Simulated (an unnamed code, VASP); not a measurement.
Zn in VASP and in the unnamed code

File INCAR:

```
PREC = Accurate
ENCUT = 600
EDIFF = 1E-6
ISMEAR = 0
SIGMA = 0.1
LREAL = F
LASPH = T
NELM = 100
ALGO = Fast
ISIF = 3
LWAVE = F
LCHARG = F
GGA = PS
IBRION = 2
NSW = 80
EDIFFG = -0.05
```

The input KPOINTS:

```
regular mesh
0
Gamma
  12 12 6
```

File POSCAR:

```
Zn
1.0
    2.3913135891      0.0000000000      0.0000000000
   -1.1956567945      2.0709383166      0.0000000000
    0.0000000000      0.0000000000      3.9053927956
Zn
2
Direct
    0.3333333333      0.6666666667      0.2500000000
    0.6666666667      0.3333333333      0.7500000000
```

Input for the unnamed code:

```yaml
crystal:
  lattice:
    - [2.3913135891, 0.0, 0.0]
    - [-1.1956567945, 2.0709383166, 0.0]
    - [0.0, 0.0, 3.9053927956]
  atoms:
    - { symbol: Zn, position: [0.3333333333, 0.6666666667, 0.25] }
    - { symbol: Zn, position: [0.6666666667, 0.3333333333, 0.75] }
basis:
  ecutwfc: 420
kpoints:
  mp_grid: { grid: [12, 12, 6] }
hamiltonian:
  xc: pbesol
scf:
  occupations: { method: gaussian, width: 0.1 }
output:
  forces: true
  stress: true
  eigenvalues: true
relax:
  adjacent_minimum: "off"
  f_tol: 0.05
  max_steps: 60
  cell: { stress_tol: 0.5 }
```

Alike in both runs: task relaxation of cell and atoms; functional PBEsol; k mesh 12 × 12 × 6; occupations gaussian, width 0.1 eV; no spin polarisation.

```csv
,VASP,unnamed code
version,VASP 6.6.1,unnamed code
potentials or method,"VASP PAW PBE potentials, release 64 (Zn), cutoff 600 eV","scalar-relativistic, plane waves, PAW"
valence electrons in the cell,24,24
```

|  | VASP | unnamed code | unnamed code less VASP |
| --- | --- | --- | --- |
| gap on the k mesh at the Fermi level, each at its own relaxed structure (eV) | none | none | - |
| relaxed volume (Å³/atom) | 13.93 | 13.92 | -0.011 |
| relaxed cell length with the largest relative difference (Å) | 4.380 | 4.375 | -0.0053 |

VASP's potentials were made for PBE, not for PBEsol. A gap of «none» marks a metal or a gap that the smearing closes.

Noted on VASP's run: the volume moved by over 15 %.

How long it took:

- unnamed code: 19 s of wall time on 1 thread of an AMD EPYC 7R43 (Zen 3), started by `dft run input.yaml --threads 1 --pin off --max-ram 2560MiB --backend cpu --events-out ev --progress --plain --runs-dir out`.

Each time is that of a single run on a shared host, so it is rough. The unnamed code's time covers its whole relaxation, of 9 steps. The unnamed code was a development build. These times show the scale of the cost.
